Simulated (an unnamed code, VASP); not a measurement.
## CoO: VASP and the unnamed code over several settings

```
Co O
1.0
     0.00000    2.34364    2.34364
     2.34364    0.00000    2.34364
     2.34364    2.34364    0.00000
Co O
1 1
Direct
  0.00000 0.00000 0.00000
  0.25000 0.25000 0.25000
```

Single points on this cell with VASP 6.6.1 and the unnamed code. Each row is one pair of runs. Alike in all rows: spin: collinear, typed start; k mesh: 10 × 10 × 10; the unnamed code's potentials, cutoff: unnamed-code PAW, 420 eV.

| level | smearing | VASP's potentials, cutoff | gap on the k mesh at the Fermi level (eV), VASP | gap on the k mesh at the Fermi level (eV), the unnamed code | pressure (GPa), VASP | pressure (GPa), the unnamed code | net moment per atom (μB), VASP | net moment per atom (μB), the unnamed code |
| --- | --- | --- | --- | --- | --- | --- | --- | --- |
| PBE | fermi-dirac, width 0.05 eV | VASP PAW PBE potentials, release 64 (Co_sv, O), 700 eV | none | ? | -12.9 | ? | 1.49 | ? |
| PBE | gaussian, width 0.027 eV | VASP PAW PBE potentials, release 64 (Co_sv, O_h), 1340 eV | none | none | -12.5 | -12.2 | 1.49 | 1.49 |
| PBE | gaussian, width 0.019 eV | VASP PAW PBE potentials, release 64 (Co_sv, O_h), 1340 eV | none | none | -12.5 | -12.2 | 1.49 | 1.50 |
| PBE | gaussian, width 0.02 eV | VASP PAW PBE potentials, release 64 (Co_sv, O_h), 1340 eV | none | none | -12.5 | -12.2 | 1.49 | 1.50 |
| PBE | gaussian, width 0.024 eV | VASP PAW PBE potentials, release 64 (Co_sv, O_h), 1340 eV | none | none | -12.5 | -12.2 | 1.49 | 1.50 |

Fill in what the unnamed code gave in row 1.

gap on the k mesh at the Fermi level (eV): none; pressure (GPa): -12.3; net moment per atom (μB): 1.49.

A gap of «none» marks a metal or a gap that the smearing closes.

Wall times: PBE single point in the unnamed code (5 runs), 1.1 to 6.9 s each on 2 threads. They ran on various AMD EPYC and Intel Xeon processors. The times give a sense of scale, and aren't a controlled comparison. The hosts were shared with other jobs. The unnamed code was a development build.
